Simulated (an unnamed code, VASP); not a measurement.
**MgO2: VASP beside the unnamed code**

```
CELL_PARAMETERS angstrom
4.84100 -0.00002 -0.00004
-0.00002 4.84099 -0.00002
-0.00004 -0.00002 4.84099
ATOMIC_POSITIONS crystal
Mg 0.00001 0.50000 0.50000
Mg 0.50000 0.50000 0.00000
Mg 0.50001 0.00000 0.50000
Mg 0.00000 0.00000 0.00000
O 0.41163 0.08837 0.91163
O 0.08836 0.91163 0.41164
O 0.91163 0.41163 0.08837
O 0.58837 0.58837 0.58837
O 0.41163 0.41163 0.41163
O 0.08836 0.58836 0.91164
O 0.91163 0.08837 0.58837
O 0.58836 0.91164 0.08836
```

Change from the starting cell: all atoms moved at random, sigma 0.05 Å a component; relaxed back.

Alike in both runs: functional PBEsol; k mesh 6 × 6 × 6; occupations gaussian, width 0.05 eV; no spin polarisation.

The unnamed code relaxed the structure, and its values are those at the end. VASP's run is a single point on that final structure, the one shown.

|  | VASP | unnamed code |
| --- | --- | --- |
| version | VASP 6.6.1 | unnamed code |
| potentials or method | VASP PAW PBE potentials, release 64 (Mg, O), cutoff 600 eV | scalar-relativistic, plane waves, PAW |
| valence electrons in the cell | 56 | 88 |

```csv
,VASP,unnamed code,unnamed code less VASP
gap on the k mesh at the Fermi level (eV),3.95,3.97,+0.026
least direct gap on the mesh (eV),4.07,4.10,+0.025
pressure (GPa),-0.3,0.0,+0.30
rms of the force components (eV/Å),0.087,0.000,-0.0867
```

VASP's potentials were made for PBE, not for PBEsol. VASP's potentials hold 56 valence electrons a cell and the unnamed code's 88, so a difference there can come from the potentials and not from the codes.

How long it took:

|  | VASP | unnamed code |
| --- | --- | --- |
| wall time | not given | 173 s |
| run on | 1 core | 2 threads |
| processor | Intel Xeon 8259CL | Intel Xeon Platinum 8259CL (Skylake/Cascade Lake) |
| launch command | `mpirun -np 1 vasp_std > vasp.out` | `dft run input.yaml --threads 2 --pin off --max-ram 5120MiB --backend cpu --events-out ev --progress --plain --runs-dir out` |

Each run was timed once on a shared host, so it is rough. The unnamed code's time covers its whole relaxation, of 6 steps. The unnamed code was a development build. These times show the scale of the cost.
